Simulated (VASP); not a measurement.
Wanted: the native input for a VASP 6.6.1 run.

```
Task                   : single point
Functional             : PBE
Potentials or basis    : VASP PAW PBE potentials, release 64 (Zn, Cd, S, O)
Cutoff                 : 520 eV
k mesh                 : 6 × 6 × 2
Occupations            : gaussian, width 0.1 eV
Spin                   : collinear spin, ferromagnetic start
Starting moments       : [0.0, 0.0, 0.0, 0.0, 0.0, 0.39] μB
Dipole correction      : no
Further INCAR settings : ALGO = Normal; EDIFF = 1e-06; NBANDS = 43
```

The structure of ZnCd3SO lies in POSCAR:

```
ZnCd3SO
1.0
    3.5997296302      0.0000000000      0.0000000000
    0.0000000000      3.5997296302      0.0000000000
    0.0000000000      0.0000000000     10.2082136372
Zn Cd S O
1 3 1 1
Direct
    0.5000000000      0.5000000000      0.0000000000
    0.5000000000      0.5000000000      0.2593525273
    0.5000000000      0.5000000000      0.7406474727
    0.0000000000      0.0000000000      0.0000000000
    0.5000000000      0.5000000000      0.5000000000
    0.0000000000      0.0000000000      0.5000000000
```

The cell was generated, and may not be a known phase.

One way to write it, as run:

INCAR

```
SYSTEM = ZnCd3SO
PREC     = Accurate       ! precision mode
ENCUT    = 520            ! plane-wave cutoff, eV
EDIFF    = 1E-6           ! SCF threshold, eV
ISMEAR   = 0              ! smearing method
SIGMA    = 0.1            ! smearing width, eV
LREAL    = .False.        ! projectors in reciprocal space
LASPH    = .True.         ! aspherical terms in the spheres
NELM     = 150            ! most SCF steps
ALGO     = Normal         ! electronic algorithm
ISIF     = 2              ! what is computed and relaxed
LWAVE    = .False.        ! write WAVECAR
LCHARG   = .False.        ! write CHGCAR
ISPIN    = 2              ! spin polarisation
MAGMOM   = 0 0 0 0 0 0.39 ! initial moments
LORBIT   = 11             ! projections on sites
GGA      = PE             ! functional
NBANDS   = 43             ! bands
```

KPOINTS

```
Automatic mesh
0
Gamma
  6 6 2
  0 0 0
```

Potentials or basis: VASP PAW PBE potentials, release 64 (Zn, Cd, S, O).

Launch:

```bash
$ cat potpaw_PBE.64/Zn/POTCAR potpaw_PBE.64/Cd/POTCAR potpaw_PBE.64/S/POTCAR potpaw_PBE.64/O/POTCAR > POTCAR
$ mpirun -np 1 vasp_std > vasp.out
```

Results of the run:

The pressure is 0.4 GPa, the largest force is 0.052 eV/Å and the band gap on the k mesh is zero (filled and empty bands overlap). The net moment is 0.00 μB per cell. The valence electrons inside the program's atomic spheres are Zn 10.87; Cd 10.28, 10.41 (each value once); S 3.51; O 4.68.

It took 8.1 min on 1 thread of AMD EPYC 7R43 64-Core Processor (Zen 3), on a shared host, peak memory 0.35 GiB.
